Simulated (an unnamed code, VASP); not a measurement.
**One calculation of Fe, two programs**

INCAR

```
PREC = Accurate
ENCUT = 520
EDIFF = 1E-8
ISMEAR = -1
SIGMA = 0.05
LREAL = False
LASPH = True
NELM = 200
ALGO = Normal
ISIF = 2
LWAVE = False
LCHARG = False
ISPIN = 2
MAGMOM = 3
LORBIT = 11
LMAXMIX = 4
GGA = PE
LEFG = True
NBANDS = 14
GGA_COMPAT = False
```

Contents of KPOINTS:

```
Automatic mesh
0
Gamma
  16 16 16
```

POSCAR

```
Fe
1.0
    0.0000000000      1.8834874999      1.9651051623
    1.4534865186      0.0000000000      1.9651051623
    1.4534865186      1.8834874999      0.0000000000
Fe
1
Direct
    0.0000000000      0.0000000000      0.0000000000
```

Input for the unnamed code:

```yaml
crystal:
  lattice:
    - [0.0, 1.8834874999, 1.9651051623]
    - [1.4534865186, 0.0, 1.9651051623]
    - [1.4534865186, 1.8834874999, 0.0]
  atoms:
    - { symbol: Fe, position: [0.0, 0.0, 0.0], spin: 3.0 }
magnetization:
  spin_polarized: true
kpoints:
  mp_grid: { grid: [16, 16, 16] }
scf:
  occupations: { method: fermi_dirac, width: 0.05 }
hamiltonian:
  xc: pbe
  pseudopotentials: { kind: all_electron, datasets: crystal }
output:
  forces: true
  stress: true
  eigenvalues: true
  efg: { contact_densities: true }
```

Change from the starting cell: equal xx and yy strain of -3 %, crystal datasets.

Alike in both runs: task electric field gradients; functional PBE; k mesh 16 × 16 × 16; occupations fermi-dirac, width 0.05 eV; collinear spin.

|  | VASP | unnamed code |
| --- | --- | --- |
| version | VASP 6.6.1 | unnamed code |
| potentials or method | VASP PAW PBE potentials, release 64 (Fe), cutoff 520 eV | all-electron PAW with datasets made for the crystal, scalar-relativistic |

|  | VASP | unnamed code | unnamed code less VASP |
| --- | --- | --- | --- |
| pressure (GPa) | 12.1 | 12.2 | +0.08 |
| traceless stress, the component that is largest in VASP (GPa) | 7.35 | 7.74 | +0.383 |
| net moment per atom (μB) | 2.10 | 2.07 | -0.025 |
| size of the moment on the site where the two differ most (μB) | 2.08 | 2.10 | +0.022 |
| size of Vzz on the site where it differs most (V/Å²) | 7.5 | 8.3 | +0.84 |

Site moments also hang on the region over which each program counts them. The unnamed code ran all-electron here, and VASP with PAW potentials. The unnamed code's warnings: printed levels off.

Time and hardware:

- unnamed code: 68 s of wall time on 1 thread of an Arm Neoverse V2, started by `dft run input.yaml --threads 1 --pin off --max-ram 3072MiB --backend cpu --events-out ev --progress --plain --runs-dir out`.

Each run was timed once on a shared host, so it is rough. A run may also have computed things that aren't shown. The unnamed code was a development build. These times show the scale of the cost.
